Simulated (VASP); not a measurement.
# Ta2N (P-3m1) in VASP: notebook

The runs below take Ta2N through single point, with PBEsol.

All numbers are computed with VASP 6.6.1; they aren't measurements. Logs are shortened: lines on timing, memory, paths and dates and some standing lists are left out, and cuts for length are marked.

### 1 The cell of the first run

It takes space group P-3m1 (No. 164, trigonal). Conventional cell: a = 3.076 Å, b = 3.076 Å, c = 5.120 Å, α = 90.00°, β = 90.00°, γ = 120.00°. Ta (site symmetry 3m) has 3 N at 2.20 Å within 2.9 Å. Within 2.9 Å of N (site symmetry -3m) lie 6 Ta at 2.20 Å.

### 2 Single point, PBEsol (13.99 Å³/atom)

INCAR

```
SYSTEM = Ta2N
  PREC = Accurate
  ENCUT = 520
  EDIFF = 1E-6
  ISMEAR = 0
  SIGMA = 0.15
  LREAL = .FALSE.
  LASPH = .TRUE.
  NELM = 80
  ALGO = Normal
  ISIF = 2
  LWAVE = .FALSE.
  LCHARG = .FALSE.
  GGA = PS
  NBANDS = 20
```

KPOINTS

```
regular mesh
0
G
  18 18 10
  0 0 0
```

POSCAR

```
Ta2N
1.0
    3.0761709470      0.0000000000      0.0000000000
   -1.5380854735      2.6640421865      0.0000000000
    0.0000000000      0.0000000000      5.1202865413
Ta N
2 1
Direct
    0.6666666667      0.3333333333      0.7463700642
    0.3333333333      0.6666666667      0.2536299358
    0.0000000000      0.0000000000      0.0000000000
```

Potentials or basis: VASP PAW PBE potentials, release 64 (Ta_pv, N).

The run is started by

```
cat potpaw_PBE.64/Ta_pv/POTCAR potpaw_PBE.64/N/POTCAR > POTCAR
mpirun -np 1 vasp_std > vasp.out
```

OUTCAR:

```text
SYSTEM = Ta2N
   PREC = Accurate
   ENCUT = 520
   EDIFF = 1E-6
   ISMEAR = 0
   LREAL = .FALSE.
   LASPH = .TRUE.
   NELM = 80
   ISIF = 2
   GGA = PS

 ion  position               nearest neighbor table
   1  0.667  0.333  0.746-   3 2.20   3 2.20   3 2.20   2 3.09   2 3.09   2 3.09   2 3.15   2 3.15
                             2 3.15
   2  0.333  0.667  0.254-   3 2.20   3 2.20   3 2.20   1 3.09   1 3.09   1 3.09   1 3.15   1 3.15
                             1 3.15
   3  0.000  0.000  0.000-   1 2.20   2 2.20   1 2.20   2 2.20   1 2.20   2 2.20

  LATTYP: Found a hexagonal cell.
 ALAT       =     3.0761709470
 C/A-ratio  =     1.6645000000

  Lattice vectors:

 A1 = (   3.0761709470,   0.0000000000,   0.0000000000)
 A2 = (  -1.5380854735,   2.6640421865,   0.0000000000)
 A3 = (   0.0000000000,   0.0000000000,   5.1202865413)

Analysis of symmetry for initial positions (statically):
=====================================================================
 Subroutine PRICEL returns:
 Original cell was already a primitive cell.

 Routine SETGRP: Setting up the symmetry group for a
 hexagonal supercell.

 Subroutine GETGRP returns: Found 12 space group operations
 (whereof 12 operations were pure point group operations)
 out of a pool of 24 trial point group operations.

The static configuration has the point symmetry D_3d.

Analysis of symmetry for dynamics (positions and initial velocities):
=====================================================================
 Subroutine PRICEL returns:
 Original cell was already a primitive cell.

 Routine SETGRP: Setting up the symmetry group for a
 hexagonal supercell.

 Subroutine GETGRP returns: Found 12 space group operations
 (whereof 12 operations were pure point group operations)
 out of a pool of 24 trial point group operations.

The dynamic configuration has the point symmetry D_3d.

 Subroutine INISYM returns: Found 12 space group operations
 (whereof 12 operations are pure point group operations),
 and found     1 'primitive' translations

----------------------------------------------------------------------------------------

                                     Primitive cell

  volume of cell :      41.9610

  direct lattice vectors                    reciprocal lattice vectors
[... 81 lines left out ...]
   ISTART =      0    job   : 0-new  1-cont  2-samecut
   ICHARG =      2    charge: 1-file 2-atom 10-const
   ISPIN  =      1    spin polarized calculation?
   LNONCOLLINEAR =      F non collinear calculations
   LSORBIT =      F    spin-orbit coupling
   LASPH  =      T    aspherical Exc in radial PAW
   ENCUT  =  520.0 eV  38.22 Ry    6.18 a.u.   5.72  5.72  9.52*2*pi/ulx,y,z
   NELM   =     80;   NELMIN=  2; NELMDL= -5     # of ELM steps
   EDIFF  = 0.1E-05   stopping-criterion for ELM
   LREAL  =      F    real-space projection
   EDIFFG = 0.1E-04   stopping-criterion for IOM
   NSW    =      0    number of steps for IOM
   IBRION =     -1    ionic relax: 0-MD 1-quasi-New 2-CG
   NFREE  =      0    steps in history (QN), initial steepest desc. (CG)
   ISIF   =      2    stress and relaxation
   ISYM   =      2    0-nonsym 1-usesym 2-fastsym
   POTIM  = 0.5000    time-step for ionic-motion
   TEBEG  =    0.0;   TEEND  =   0.0 temperature during run
   PSTRESS=    0.0 pullay stress
   NELECT =      27.0000    total number of electrons
   NUPDOWN=      -1.0000    fix difference up-down
   EMIN   =  10.00;   EMAX   =-10.00  energy-range for DOS
   EFERMI =   0.00;   METHOD = LEGACY
   ISMEAR =     0;   SIGMA  =   0.15  broadening in eV -4-tet -1-fermi 0-gaus
   EFERMI_NEDOS =   21; number of points for ismear=-14 and -15
   IALGO  =     38    algorithm
   IMIX   =      4    mixing-type and parameters
     AMIX     =   0.40;   BMIX     =  1.00
     AMIX_MAG =   1.60;   BMIX_MAG =  1.00
  volume/ion in A,a.u.               =      13.99        94.39
  Fermi-wavevector in a.u.,A,eV,Ry     =   1.413343  2.670830 27.178148  1.997538
  Thomas-Fermi vector in A             =   2.534998
   LORBIT       =      0    0 simple, 1 ext, 2 COOP (PROOUT), +10 PAW based schemes
   GGA     = PS    functional components
   LHFCALC =     F    Hartree Fock is set to
   AEXX    =    0.0000 exact exchange contribution
   IVDW    =     0    specifies the selected vdW correction
   LEPSILON=     F    determine dielectric tensor
   LRPA    =     F    only Hartree local field effects (RPA)
 non-spin polarized calculation
 Gauss-broadening in eV      SIGMA  =   0.15
  energy-cutoff  :      520.00
  volume of cell :       41.96
 maximum number of plane-waves:      1172
 NGX is ok and might be reduce to    24

 number of electron      27.0000002 magnetization

 Free energy of the ion-electron system (eV)
  ---------------------------------------------------
  ext. energy  EPLUGINS =         0.00000000
  ---------------------------------------------------
  free energy    TOTEN  =       -36.32894068 eV

  energy without entropy =      -36.31429547  energy(sigma->0) =      -36.32161807

 E-fermi :   7.0041     XC(G=0): -12.8372

 val. band max:        7.0028529856   @ k =   0.1667   0.1667   0.1000
 cond. band min:       7.0079125556   @ k =   0.1111   0.1111   0.0000
 fundamental gap:      0.0050595700
 Fermi energy:         7.0040614704

 k-point     1 :       0.0000    0.0000    0.0000
  band No.  band energies     occupation
      1     -28.5902      2.00000
      2     -27.8836      2.00000
      3     -27.8836      2.00000
      4     -27.8200      2.00000
      5     -27.8021      2.00000
      6     -27.8021      2.00000
[... 541 lines left out ...]
     19      11.4548      0.00000
     20      11.8075      0.00000

 [... further k-points ...]
[... 5 lines left out ...]
  --------------------------------------------------------------------------------------
  -------------------------------------------------------------------------------------
  Total       -2.9508387     -2.9508387     -5.7359145      0.0000000      0.0000000      0.0000000
  in kB     -112.6704989   -112.6704989   -219.0117545      0.0000000      0.0000000      0.0000000
  external PRESSURE =    -148.1175841 kB  Pullay stress =       0.0000000 kB

 VOLUME and BASIS-vectors are now :
 -----------------------------------------------------------------------------
  energy-cutoff  :      520.00
  volume of cell :       41.96
      direct lattice vectors                 reciprocal lattice vectors
     3.076170947  0.000000000  0.000000000     0.325079463  0.187684716  0.000000000
    -1.538085474  2.664042187  0.000000000     0.000000000  0.375369431  0.000000000
     0.000000000  0.000000000  5.120286541     0.000000000  0.000000000  0.195301570

 POSITION                                       TOTAL-FORCE (eV/Angst)
 -----------------------------------------------------------------------------------
      1.53809      0.88801      3.82163        -0.000000     -0.000000     -0.077140
     -0.00000      1.77603      1.29866         0.000000      0.000000      0.077140
      0.00000      0.00000      0.00000        -0.000000      0.000000      0.000000
 -----------------------------------------------------------------------------------
    total drift:                                0.000000     -0.000000      0.000000

  FREE ENERGIE OF THE ION-ELECTRON SYSTEM (eV)
  ---------------------------------------------------
  free  energy   TOTEN  =       -36.3289406788 eV

  energy  without entropy=      -36.3142954661  energy(sigma->0) =      -36.32161807
```

OSZICAR:

```text
N       E                     dE             d eps       ncg     rms          rms(c)
DAV:   1     0.209935264027E+03    0.20994E+03   -0.14965E+04 13200   0.138E+03
DAV:   2    -0.300502019198E+02   -0.23999E+03   -0.23358E+03 14976   0.394E+02
DAV:   3    -0.394222638225E+02   -0.93721E+01   -0.91793E+01 16936   0.699E+01
DAV:   4    -0.395502760926E+02   -0.12801E+00   -0.12693E+00 16280   0.764E+00
DAV:   5    -0.395517343627E+02   -0.14583E-02   -0.14566E-02 16468   0.681E-01    0.253E+01
DAV:   6    -0.367406743879E+02    0.28111E+01   -0.15295E+01 17280   0.241E+01    0.118E+01
DAV:   7    -0.363979905430E+02    0.34268E+00   -0.17386E+00 15040   0.818E+00    0.620E+00
DAV:   8    -0.363338424504E+02    0.64148E-01   -0.31750E-01 15488   0.416E+00    0.417E-01
DAV:   9    -0.363295839921E+02    0.42585E-02   -0.30189E-02 16328   0.105E+00    0.248E-01
DAV:  10    -0.363290943120E+02    0.48968E-03   -0.53387E-03 16736   0.554E-01    0.805E-02
DAV:  11    -0.363289735063E+02    0.12081E-03   -0.15181E-03 15440   0.217E-01    0.410E-02
DAV:  12    -0.363289404411E+02    0.33065E-04   -0.15958E-04 15280   0.805E-02    0.812E-03
DAV:  13    -0.363289412082E+02   -0.76711E-06   -0.19544E-05 16464   0.253E-02    0.461E-03
DAV:  14    -0.363289406788E+02    0.52947E-06   -0.24001E-06 12024   0.101E-02
   1 F= -.36328941E+02 E0= -.36321618E+02  d E =-.146452E-01
```

stdout:

```text
POSCAR found type information on POSCAR TaN
 POSCAR found :  2 types and       3 ions
 scaLAPACK will be used
 -----------------------------------------------------------------------------
|                                                                             |
|                                                                             |
|     You enforced a specific xc type in the INCAR file but a different       |
|     I HOPE YOU KNOW WHAT YOU ARE DOING!                                     |
|                                                                             |
 -----------------------------------------------------------------------------

 LDA part: xc-table for (Slater+PW92), standard interpolation
 POSCAR, INCAR and KPOINTS ok, starting setup
 FFT: planning ... GRIDC
 FFT: planning ... GRID_SOFT
 FFT: planning ... GRID
 WAVECAR not read
 entering main loop
```

Run time: 72 s. Hardware: 1 thread of Intel Xeon 6975P-C (Granite Rapids), shared host; peak memory 0.36 GiB.

Results:

```
Free energy            : -36.3289 eV
Pressure               : -14.8 GPa
Largest force          : 0.077 eV/Å
Band gap on the k mesh : zero (an odd number of electrons rules out a gap without spin polarisation)
```

Forces in eV/Å, atoms in the order of the input:
```
Ta   0.000  0.000 -0.077
Ta   0.000  0.000  0.077
N    0.000  0.000  0.000
```

Caveat: the stress differs along the axes, from -22 to -11 GPa; the PAW data sets were made with another functional, which shifts forces and pressure a little; spin-orbit coupling is left out, which moves the levels of the heavy elements.

(Part 1 of 3 ends here.)
